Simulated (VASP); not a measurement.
# Au (Fm-3m) in VASP: a series of runs

The runs below take Au through single point, with PBE.

Program: VASP 6.6.1. These are calculated values, not measurements. Logs are shortened: lines on timing, memory, paths and dates and some standing lists are left out, and cuts for length are marked.

## 1. The cell of the first run

The structure is cubic, space group Fm-3m (No. 225). The conventional cell has a = 4.158 Å, b = 4.158 Å, c = 4.158 Å, α = 90.00°, β = 90.00°, γ = 90.00°. Au (site symmetry m-3m) has 12 Au at 2.94 Å within 3.9 Å.

## 2. Single point, PBE

INCAR reads:

```
SYSTEM = Au
PREC = Accurate
ENCUT = 500
EDIFF = 1E-6
ISMEAR = 0
SIGMA = 0.1
LREAL = .FALSE.
LASPH = .TRUE.
NELM = 120
ALGO = Normal
ISIF = 2
LWAVE = .FALSE.
LCHARG = .TRUE.
GGA = PE
LELF = .TRUE.
LVHAR = .TRUE.
NBANDS = 12
GGA_COMPAT = .FALSE.
```

KPOINTS reads:

```
regular mesh
0
G
  18 18 18
  0 0 0
```

POSCAR reads:

```
Au
1.0
    0.0000000000      2.0790593419      2.0790593419
    2.0790593419      0.0000000000      2.0790593419
    2.0790593419      2.0790593419      0.0000000000
Au
1
Direct
    0.0000000000      0.0000000000      0.0000000000
```

Potentials or basis: VASP PAW PBE potentials, release 64 (Au).

Launch:

```bash
$ cat potpaw_PBE.64/Au/POTCAR > POTCAR
$ mpirun -np 1 vasp_std > vasp.out
```

OUTCAR:

```text
SYSTEM = Au
   PREC = Accurate
   ENCUT = 500
   EDIFF = 1E-6
   ISMEAR = 0
   LREAL = .FALSE.
   LASPH = .TRUE.
   NELM = 120
   ISIF = 2
   GGA = PE

 ion  position               nearest neighbor table
   1  0.000  0.000  0.000-

  LATTYP: Found a face centered cubic cell.
 ALAT       =     4.1581186838

  Lattice vectors:

 A1 = (   0.0000000000,   2.0790593419,   2.0790593419)
 A2 = (   2.0790593419,   0.0000000000,   2.0790593419)
 A3 = (   2.0790593419,   2.0790593419,   0.0000000000)

Analysis of symmetry for initial positions (statically):
=====================================================================
 Subroutine PRICEL returns:
 Original cell was already a primitive cell.

 Routine SETGRP: Setting up the symmetry group for a
 face centered cubic supercell.

 Subroutine GETGRP returns: Found 48 space group operations
 (whereof 48 operations were pure point group operations)
 out of a pool of 48 trial point group operations.

The static configuration has the point symmetry O_h .

Analysis of symmetry for dynamics (positions and initial velocities):
=====================================================================
 Subroutine PRICEL returns:
 Original cell was already a primitive cell.

 Routine SETGRP: Setting up the symmetry group for a
 face centered cubic supercell.

 Subroutine GETGRP returns: Found 48 space group operations
 (whereof 48 operations were pure point group operations)
 out of a pool of 48 trial point group operations.

The dynamic configuration has the point symmetry O_h .

 Subroutine INISYM returns: Found 48 space group operations
 (whereof 48 operations are pure point group operations),
 and found     1 'primitive' translations

----------------------------------------------------------------------------------------

                                     Primitive cell

  volume of cell :      17.9734

  direct lattice vectors                    reciprocal lattice vectors
     0.000000000  2.079059342  2.079059342    -0.240493376  0.240493376  0.240493376
     2.079059342  0.000000000  2.079059342     0.240493376 -0.240493376  0.240493376
     2.079059342  2.079059342  0.000000000     0.240493376  0.240493376 -0.240493376

  length of vectors
     2.940233918  2.940233918  2.940233918     0.416546746  0.416546746  0.416546746

  position of ions in fractional coordinates (direct lattice)
     0.000000000  0.000000000  0.000000000

  ion indices of the primitive-cell ions
   primitive index   ion index
                 1           1

----------------------------------------------------------------------------------------

 KPOINTS: regular mesh

Automatic generation of k-mesh.
 Grid dimensions read from file:
 generate k-points for:   18   18   18

 Generating k-lattice:

  Cartesian coordinates                     Fractional coordinates (reciprocal lattice)
    -0.013360743  0.013360743  0.013360743     0.055555556  0.000000000  0.000000000
     0.013360743 -0.013360743  0.013360743     0.000000000  0.055555556  0.000000000
     0.013360743  0.013360743 -0.013360743     0.000000000  0.000000000  0.055555556

  Length of vectors
     0.023141486  0.023141486  0.023141486

  Shift w.r.t. Gamma in fractional coordinates (k-lattice)
     0.000000000  0.000000000  0.000000000

 Subroutine IBZKPT returns following result:
 ===========================================

 Found    195 irreducible k-points:

 Following reciprocal coordinates:
            Coordinates               Weight
  0.000000  0.000000  0.000000      1.000000
  0.055556  0.000000  0.000000      8.000000
  0.111111  0.000000  0.000000      8.000000
  0.166667  0.000000  0.000000      8.000000
  0.222222  0.000000  0.000000      8.000000
  0.277778  0.000000  0.000000      8.000000
[... 16 lines left out ...]
 -0.277778  0.055556  0.000000     24.000000
 -0.222222  0.055556  0.000000     24.000000
 [... further k-points ...]
   k-points           NKPTS =    195   k-points in BZ     NKDIM =    195   number of bands    NBANDS=     12
   number of dos      NEDOS =    301   number of ions     NIONS =      1
   total plane-waves  NPLWV =  13824
   dimension x,y,z NGX =    24 NGY =   24 NGZ =   24
   dimension x,y,z NGXF=    48 NGYF=   48 NGZF=   48
   ions per type =               1
   NGX,Y,Z   is equivalent  to a cutoff of  13.57, 13.57, 13.57 a.u.
   NGXF,Y,Z  is equivalent  to a cutoff of  27.14, 27.14, 27.14 a.u.
 SYSTEM =  Au
   PREC   = accura    normal or accurate (medium, high low for compatibility)
   ISTART =      0    job   : 0-new  1-cont  2-samecut
   ICHARG =      2    charge: 1-file 2-atom 10-const
   ISPIN  =      1    spin polarized calculation?
   LNONCOLLINEAR =      F non collinear calculations
   LSORBIT =      F    spin-orbit coupling
   LASPH  =      T    aspherical Exc in radial PAW
   ENCUT  =  500.0 eV  36.75 Ry    6.06 a.u.   5.36  5.36  5.36*2*pi/ulx,y,z
   NELM   =    120;   NELMIN=  2; NELMDL= -5     # of ELM steps
   EDIFF  = 0.1E-05   stopping-criterion for ELM
   LREAL  =      F    real-space projection
   EDIFFG = 0.1E-04   stopping-criterion for IOM
   NSW    =      0    number of steps for IOM
   IBRION =     -1    ionic relax: 0-MD 1-quasi-New 2-CG
   NFREE  =      0    steps in history (QN), initial steepest desc. (CG)
   ISIF   =      2    stress and relaxation
   ISYM   =      2    0-nonsym 1-usesym 2-fastsym
   POTIM  = 0.5000    time-step for ionic-motion
   TEBEG  =    0.0;   TEEND  =   0.0 temperature during run
   PSTRESS=    0.0 pullay stress
   NELECT =      11.0000    total number of electrons
   NUPDOWN=      -1.0000    fix difference up-down
   EMIN   =  10.00;   EMAX   =-10.00  energy-range for DOS
   EFERMI =   0.00;   METHOD = LEGACY
   ISMEAR =     0;   SIGMA  =   0.10  broadening in eV -4-tet -1-fermi 0-gaus
   EFERMI_NEDOS =   21; number of points for ismear=-14 and -15
   IALGO  =     38    algorithm
   IMIX   =      4    mixing-type and parameters
     AMIX     =   0.40;   BMIX     =  1.00
     AMIX_MAG =   1.60;   BMIX_MAG =  1.00
  volume/ion in A,a.u.               =      17.97       121.29
  Fermi-wavevector in a.u.,A,eV,Ry     =   1.389938  2.626602 26.285481  1.931928
  Thomas-Fermi vector in A             =   2.513921
   LORBIT       =      0    0 simple, 1 ext, 2 COOP (PROOUT), +10 PAW based schemes
   GGA     = PE    functional components
   LHFCALC =     F    Hartree Fock is set to
   AEXX    =    0.0000 exact exchange contribution
   IVDW    =     0    specifies the selected vdW correction
   LEPSILON=     F    determine dielectric tensor
   LRPA    =     F    only Hartree local field effects (RPA)
 non-spin polarized calculation
 Gauss-broadening in eV      SIGMA  =   0.10
  energy-cutoff  :      500.00
  volume of cell :       17.97
 maximum number of plane-waves:       471
 NGX is ok and might be reduce to    24

 number of electron      11.0000001 magnetization

 Free energy of the ion-electron system (eV)
  ---------------------------------------------------
  ext. energy  EPLUGINS =         0.00000000
  ---------------------------------------------------
  free energy    TOTEN  =        -3.22239249 eV

  energy without entropy =       -3.22112614  energy(sigma->0) =       -3.22175931

 E-fermi :   8.5637     XC(G=0): -12.3998

 val. band max:        8.5483927891   @ k =   0.5000   0.2778   0.1111
 cond. band min:       8.5927164264   @ k =   0.5000   0.1667   0.0556
 fundamental gap:      0.0443236373
 Fermi energy:         8.5637211681

 k-point     1 :       0.0000    0.0000    0.0000
  band No.  band energies     occupation
      1      -0.6939      2.00000
      2       4.1956      2.00000
      3       4.1956      2.00000
      4       4.1956      2.00000
      5       5.5738      2.00000
      6       5.5738      2.00000
      7      23.1933      0.00000
      8      26.8861      0.00000
      9      26.8861      0.00000
     10      26.8861      0.00000
     11      31.6247      0.00000
     12      35.7041      0.00000

 k-point     2 :       0.0556    0.0000    0.0000
  band No.  band energies     occupation
      1      -0.5910      2.00000
      2       4.1638      2.00000
      3       4.2300      2.00000
      4       4.2300      2.00000
      5       5.5586      2.00000
      6       5.5586      2.00000
      7      23.3053      0.00000
      8      26.1688      0.00000
      9      26.9978      0.00000
     10      26.9978      0.00000
     11      32.1859      0.00000
     12      34.4647      0.00000

 k-point     3 :       0.1111    0.0000    0.0000
  band No.  band energies     occupation
      1      -0.2903      2.00000
      2       4.0834      2.00000
      3       4.3199      2.00000
      4       4.3199      2.00000
      5       5.5279      2.00000
      6       5.5279      2.00000
      7      23.5168      0.00000
      8      24.7173      0.00000
      9      27.3085      0.00000
     10      27.3085      0.00000
     11      31.7510      0.00000
     12      33.8562      0.00000
[... 286 lines left out ...]
 k-point    23 :      -0.2778    0.0556    0.0000
  band No.  band energies     occupation
      1       1.5068      2.00000
      2       4.2538      2.00000
      3       4.4435      2.00000
      4       4.4468      2.00000
      5       5.7524      2.00000
      6       6.2383      2.00000
      7      17.6707      0.00000
      8      23.7470      0.00000
      9      26.0234      0.00000
     10      28.5017      0.00000
     11      29.8149      0.00000
     12      31.1869      0.00000

 k-point    24 :      -0.2222    0.0556    0.0000
  band No.  band energies     occupation
      1       1.0269      2.00000
      2       3.9664      2.00000
      3       4.4784      2.00000
      4       4.5105      2.00000
      5       5.4946      2.00000
      6       5.9326      2.00000
      7      19.8450      0.00000
      8      24.1030      0.00000
      9      26.6294      0.00000
     10      29.0669      0.00000
     11      29.3841      0.00000
     12      30.9386      0.00000

 [... further k-points ...]

------------------------ aborting loop because EDIFF is reached ----------------------------------------

  FORCE on cell =-STRESS in cart. coord.  units (eV):
  Direction    XX          YY          ZZ          XY          YZ          ZX
  --------------------------------------------------------------------------------------
  -------------------------------------------------------------------------------------
  Total       -0.0282322     -0.0282322     -0.0282322      0.0000000      0.0000000      0.0000000
  in kB       -2.5166594     -2.5166594     -2.5166594      0.0000000      0.0000000      0.0000000
  external PRESSURE =      -2.5166594 kB  Pullay stress =       0.0000000 kB

 VOLUME and BASIS-vectors are now :
 -----------------------------------------------------------------------------
  energy-cutoff  :      500.00
  volume of cell :       17.97
      direct lattice vectors                 reciprocal lattice vectors
     0.000000000  2.079059342  2.079059342    -0.240493376  0.240493376  0.240493376
     2.079059342  0.000000000  2.079059342     0.240493376 -0.240493376  0.240493376
     2.079059342  2.079059342  0.000000000     0.240493376  0.240493376 -0.240493376

 POSITION                                       TOTAL-FORCE (eV/Angst)
 -----------------------------------------------------------------------------------
      0.00000      0.00000      0.00000         0.000000      0.000000      0.000000
 -----------------------------------------------------------------------------------
    total drift:                                0.000000      0.000000     -0.000000

  FREE ENERGIE OF THE ION-ELECTRON SYSTEM (eV)
  ---------------------------------------------------
  free  energy   TOTEN  =        -3.2223924883 eV

  energy  without entropy=       -3.2211261359  energy(sigma->0) =       -3.22175931
```

Wall time 21 s (1 thread of Intel Xeon 8481C, shared host); peak memory 0.17 GiB.

Results:

* Free energy: -3.2224 eV
* Pressure: -0.3 GPa
* Band gap on the k mesh: zero (an odd number of electrons rules out a gap without spin polarisation)

Caveat: spin-orbit coupling is left out, which moves the levels of the heavy elements.

## 3. Single point, PBE

This run uses another cell than the first one, of 18.08 Å³/atom.

INCAR reads:

```
SYSTEM = Au
ALGO = Normal
EDIFF = 1E-6
ENCUT = 500
GGA = PE
GGA_COMPAT = .FALSE.
ISIF = 2
ISMEAR = 0
LASPH = .TRUE.
LCHARG = .FALSE.
LREAL = .FALSE.
LWAVE = .FALSE.
NBANDS = 12
NELM = 120
PREC = Accurate
SIGMA = 0.1
```

KPOINTS reads:

```
k-points
0
G
  8 8 8
  0 0 0
```

POSCAR reads:

```
Au
1.0
    0.0000000000      2.0829734389      2.0829734389
    2.0829734389      0.0000000000      2.0829734389
    2.0829734389      2.0829734389      0.0000000000
Au
1
Direct
    0.0000000000      0.0000000000      0.0000000000
```

Potentials or basis: VASP PAW PBE potentials, release 64 (Au).

Launch:

```bash
$ cat potpaw_PBE.64/Au/POTCAR > POTCAR
$ mpirun -np 1 vasp_std > vasp.out
```

OUTCAR:

```text
SYSTEM = Au
   EDIFF = 1E-6
   ENCUT = 500
   GGA = PE
   ISIF = 2
   ISMEAR = 0
   LASPH = .TRUE.
   LREAL = .FALSE.
   NELM = 120
   PREC = Accurate

 ion  position               nearest neighbor table
   1  0.000  0.000  0.000-

  LATTYP: Found a face centered cubic cell.
 ALAT       =     4.1659468778

  Lattice vectors:

 A1 = (   0.0000000000,   2.0829734389,   2.0829734389)
 A2 = (   2.0829734389,   0.0000000000,   2.0829734389)
[... 539 lines left out ...]
     11      31.7633      0.00000
     12      34.8061      0.00000

 [... further k-points ...]

------------------------ aborting loop because EDIFF is reached ----------------------------------------

  FORCE on cell =-STRESS in cart. coord.  units (eV):
  Direction    XX          YY          ZZ          XY          YZ          ZX
  --------------------------------------------------------------------------------------
  -------------------------------------------------------------------------------------
  Total       -0.0342491     -0.0342491     -0.0342491     -0.0000000     -0.0000000      0.0000000
  in kB       -3.0358355     -3.0358355     -3.0358355     -0.0000000     -0.0000000      0.0000000
  external PRESSURE =      -3.0358355 kB  Pullay stress =       0.0000000 kB

 VOLUME and BASIS-vectors are now :
 -----------------------------------------------------------------------------
  energy-cutoff  :      500.00
  volume of cell :       18.08
      direct lattice vectors                 reciprocal lattice vectors
     0.000000000  2.082973439  2.082973439    -0.240041467  0.240041467  0.240041467
     2.082973439  0.000000000  2.082973439     0.240041467 -0.240041467  0.240041467
     2.082973439  2.082973439  0.000000000     0.240041467  0.240041467 -0.240041467

 POSITION                                       TOTAL-FORCE (eV/Angst)
 -----------------------------------------------------------------------------------
      0.00000      0.00000      0.00000         0.000000      0.000000      0.000000
 -----------------------------------------------------------------------------------
    total drift:                                0.000000      0.000000     -0.000000

  FREE ENERGIE OF THE ION-ELECTRON SYSTEM (eV)
  ---------------------------------------------------
  free  energy   TOTEN  =        -3.1881407701 eV

  energy  without entropy=       -3.1850483166  energy(sigma->0) =       -3.18659454
```

OSZICAR:

```text
N       E                     dE             d eps       ncg     rms          rms(c)
DAV:   1     0.502463727610E+02    0.50246E+02   -0.55010E+03   728   0.788E+02
DAV:   2    -0.272462524648E+01   -0.52971E+02   -0.50126E+02   828   0.184E+02
DAV:   3    -0.344310292331E+01   -0.71848E+00   -0.71763E+00   832   0.208E+01
DAV:   4    -0.344547783413E+01   -0.23749E-02   -0.23748E-02   848   0.139E+00
DAV:   5    -0.344549646668E+01   -0.18633E-04   -0.18634E-04   840   0.118E-01    0.792E+00
DAV:   6    -0.320509690030E+01    0.24040E+00   -0.68514E-01   796   0.657E+00    0.517E+00
DAV:   7    -0.318993329935E+01    0.15164E-01   -0.53569E-02   808   0.186E+00    0.262E+00
DAV:   8    -0.318814694577E+01    0.17864E-02   -0.11349E-03   752   0.280E-01    0.236E-01
DAV:   9    -0.318813475358E+01    0.12192E-04   -0.69955E-06   844   0.223E-02    0.204E-02
DAV:  10    -0.318814083217E+01   -0.60786E-05   -0.32725E-06   808   0.176E-02    0.214E-03
DAV:  11    -0.318814077005E+01    0.62112E-07   -0.73108E-08   464   0.209E-03
   1 F= -.31881408E+01 E0= -.31865945E+01  d E =-.309245E-02
```

stdout:

```text
POSCAR found type information on POSCAR Au
 POSCAR found :  1 types and       1 ions
 scaLAPACK will be used
 LDA part: xc-table for (Slater+PW92), standard interpolation
 POSCAR, INCAR and KPOINTS ok, starting setup
 FFT: planning ... GRIDC
 FFT: planning ... GRID_SOFT
 FFT: planning ... GRID
 WAVECAR not read
 entering main loop
```

It took 5.4 s on 1 thread of Intel Xeon 8481C, shared host; peak memory 0.14 GiB.

Results:

```yaml
Free_energy: -3.1881 eV
Pressure: -0.3 GPa
Band_gap_on_the_k_mesh: zero (an odd number of electrons rules out a gap without spin polarisation)
```

Levels at points of the mesh, in eV from the Fermi level:
```tsv
k point	band 2	band 3	band 4	band 5	band 6	band 7	band 8	band 9	band 10	band 11
(0.00, 0.00, 0.00)	-4.28	-4.28	-4.28	-2.92	-2.92	14.69	18.35	18.35	18.35	23.07
(0.50, 0.00, 0.00)	-4.31	-4.31	-1.83	-1.83	-0.59	2.87	14.13	16.79	16.79	24.15
(0.50, 0.50, 0.00)	-6.15	-1.88	-1.54	-1.54	1.29	5.41	9.94	9.94	16.68	19.13
```

Caveat: spin-orbit coupling is left out, which moves the levels of the heavy elements.

The gap in the log of VASP goes by the Fermi energy; the results here count the filled bands.